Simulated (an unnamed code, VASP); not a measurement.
TlAgS2 in VASP and in the unnamed code

Contents of POSCAR:

```
TlAgS2
1.0
    4.1384416820      0.0000000000      0.0000000000
    0.0000000000      4.1384416820      0.0000000000
    0.0000000000      0.0000000000      6.0023381176
Ag S Tl
1 2 1
Direct
    0.0000000000      0.0000000000      0.0000000000
    0.0000000000      0.5000000000      0.2445828485
    0.5000000000      0.0000000000      0.7554171515
    0.5000000000      0.5000000000      0.5000000000
```

INCAR.step1

```
PREC     = Accurate       # precision mode
ENCUT    = 520            # plane-wave cutoff, eV
ISMEAR   = -1             # smearing method
SIGMA    = 0.02           # smearing width, eV
LREAL    = False          # projectors in reciprocal space
LASPH    = True           # aspherical terms in the spheres
NELM     = 100            # most SCF steps
NBANDS   = 26             # bands
GGA      = PE             # functional
ALGO     = Normal         # electronic algorithm
EDIFF    = 1E-4           # SCF threshold, eV
LWAVE    = True           # write WAVECAR
LCHARG   = False          # write CHGCAR
```

The input INCAR.step2:

```
PREC     = Accurate       # precision mode
ENCUT    = 520            # plane-wave cutoff, eV
EDIFF    = 1E-6           # SCF threshold, eV
ISMEAR   = -1             # smearing method
SIGMA    = 0.02           # smearing width, eV
LREAL    = False          # projectors in reciprocal space
LASPH    = True           # aspherical terms in the spheres
NELM     = 100            # most SCF steps
ALGO     = Normal         # electronic algorithm
ISIF     = 2              # what is computed and relaxed
LWAVE    = False          # write WAVECAR
LCHARG   = False          # write CHGCAR
METAGGA  = R2SCAN         # meta-GGA
LMIXTAU  = True         
NBANDS   = 26             # bands
ISTART   = 1
```

KPOINTS

```
regular mesh
0
Gamma
  6 6 4
```

Input for the unnamed code:

```yaml
crystal:
  lattice:
    - [4.138441682, 0.0, 0.0]
    - [0.0, 4.138441682, 0.0]
    - [0.0, 0.0, 6.0023381176]
  atoms:
    - { symbol: Ag, position: [0.0, 0.0, 0.0] }
    - { symbol: S, position: [0.0, 0.5, 0.2445828485] }
    - { symbol: Tl, position: [0.5, 0.5, 0.5] }
    - { symbol: S, position: [0.5, 0.0, 0.7554171515] }
kpoints:
  mp_grid: { grid: [6, 6, 4] }
  band_path:
    path:
      - [0.0, 0.0, 0.0]
      - [0.0, 0.5, 0.0]
      - [0.5, 0.5, 0.0]
      - [0.0, 0.0, 0.5]
      - [0.0, 0.5, 0.5]
      - [0.5, 0.5, 0.5]
      - [0.0, 0.0, 0.05]
    npoints: 1
hamiltonian:
  xc: r2scan
scf:
  occupations: { method: fermi_dirac, width: 0.02 }
  n_extra_bands: 5
output:
  forces: true
  stress: true
  eigenvalues: true
```

Alike in both runs: task single point; functional r2SCAN; k mesh 6 × 6 × 4; occupations fermi-dirac, width 0.02 eV; no spin polarisation.

```csv
,VASP,unnamed code
version,VASP 6.6.1,unnamed code
potentials or method,"VASP PAW PBE potentials, release 64 (Ag, S, Tl_d)","plane waves, PAW"
plane-wave cutoff (eV),520,500
valence electrons in the cell,36,44
```

|  | VASP | unnamed code | unnamed code less VASP |
| --- | --- | --- | --- |
| pressure (GPa) | -0.1 | 0.0 | +0.11 |
| rms of the force components (eV/Å) | 0.006 | 0.001 | -0.0047 |

VASP's potentials were made for PBE, not for r2SCAN. The functional is the same, so the differences come from potentials, cutoffs and numerics. VASP's potentials hold 36 valence electrons a cell and the unnamed code's 44, so a difference there can come from the potentials and not from the codes.

Neither program's run includes spin-orbit coupling.

How long it took:

|  | VASP | unnamed code |
| --- | --- | --- |
| wall time | not given | 14 s |
| run on | 1 core | 2 threads |
| processor | Intel Xeon 8259CL | Arm Neoverse V1 |
| launch command | `mpirun -np 1 vasp_std > vasp.out` | `dft run input.yaml --threads 2 --pin off --max-ram 2764MiB --backend cpu --events-out ev --progress --plain --runs-dir out` |

Each time is that of a single run on a shared host, so it is rough. A run may also have computed things that aren't shown. The unnamed code was a development build. These times show the scale of the cost.
